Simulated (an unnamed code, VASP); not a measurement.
AlNi in VASP and in the unnamed code

The input INCAR:

```
SYSTEM = AlNi
PREC     = Accurate       ! precision mode
ENCUT    = 520            ! plane-wave cutoff, eV
EDIFF    = 1E-7           ! SCF threshold, eV
ISMEAR   = 0              ! smearing method
SIGMA    = 0.15           ! smearing width, eV
LREAL    = .FALSE.        ! projectors in reciprocal space
LASPH    = .TRUE.         ! aspherical terms in the spheres
NELM     = 100            ! most SCF steps
ALGO     = Fast           ! electronic algorithm
ISIF     = 2              ! what is computed and relaxed
LWAVE    = .FALSE.        ! write WAVECAR
LCHARG   = .FALSE.        ! write CHGCAR
GGA      = PE             ! functional
NBANDS   = 14             ! bands
```

File KPOINTS:

```
regular mesh
0
G
  16 16 16
  0 0 0
```

POSCAR

```
AlNi
1.0
    1.9405291957     -1.9404970834      0.0000000000
    1.9405291957      1.9404970834      0.0000000000
    0.0000000000      0.0000000000      3.1325000000
Al Ni
1 1
Direct
    0.0000000000      0.0000000000      0.0000000000
    0.5000000000      0.5000000000      0.5000000000
```

Input for the unnamed code:

```yaml
crystal:
  lattice:
    - [1.9405291957, -1.9404970834, 0.0]
    - [1.9405291957, 1.9404970834, 0.0]
    - [0.0, 0.0, 3.1325]
  atoms:
    - { symbol: Al, position: [0.0, 0.0, 0.0] }
    - { symbol: Ni, position: [0.5, 0.5, 0.5] }
basis:
  ecutwfc: 520.0
kpoints:
  mp_grid: { grid: [16, 16, 16] }
hamiltonian:
  xc: pbe
  pseudopotentials: { kind: paw, paw: { folder: soft_1 } }
scf:
  occupations: { method: gaussian, width: 0.15 }
output:
  forces: true
  stress: true
  eigenvalues: true
```

Alike in both runs: task single point; functional PBE; k mesh 16 × 16 × 16; occupations gaussian, width 0.15 eV; no spin polarisation.

|  | VASP | unnamed code |
| --- | --- | --- |
| version | VASP 6.6.1 | unnamed code |
| potentials or method | VASP PAW PBE potentials, release 64 (Al, Ni) | scalar-relativistic, plane waves, PAW |
| plane-wave cutoff (eV) | 520 | 520 |
| valence electrons in the cell | 13 | 21 |

|  | VASP | unnamed code | unnamed code less VASP |
| --- | --- | --- | --- |
| gap on the k mesh at the Fermi level (eV) | none | none | - |
| pressure (GPa) | 5.0 | 5.0 | -0.04 |
| traceless stress, the component that is largest in VASP (GPa) | -4.50 | -4.38 | +0.123 |

A gap of «none» marks a metal or a gap that the smearing closes. VASP's potentials hold 13 valence electrons a cell and the unnamed code's 21, so a difference there can come from the potentials and not from the codes. The unnamed code's warnings: near symmetry operations not taken.

Run times:

- unnamed code: 15 s of wall time on 2 threads of an Arm Neoverse N1, started by `dft run input.yaml --threads 2 --pin off --max-ram 4096MiB --backend cpu --events-out ev --progress --plain --runs-dir out`.

Each time is that of a single run on a host shared with other jobs, which can slow it. A run may also have computed things that aren't shown. The unnamed code was a development build.
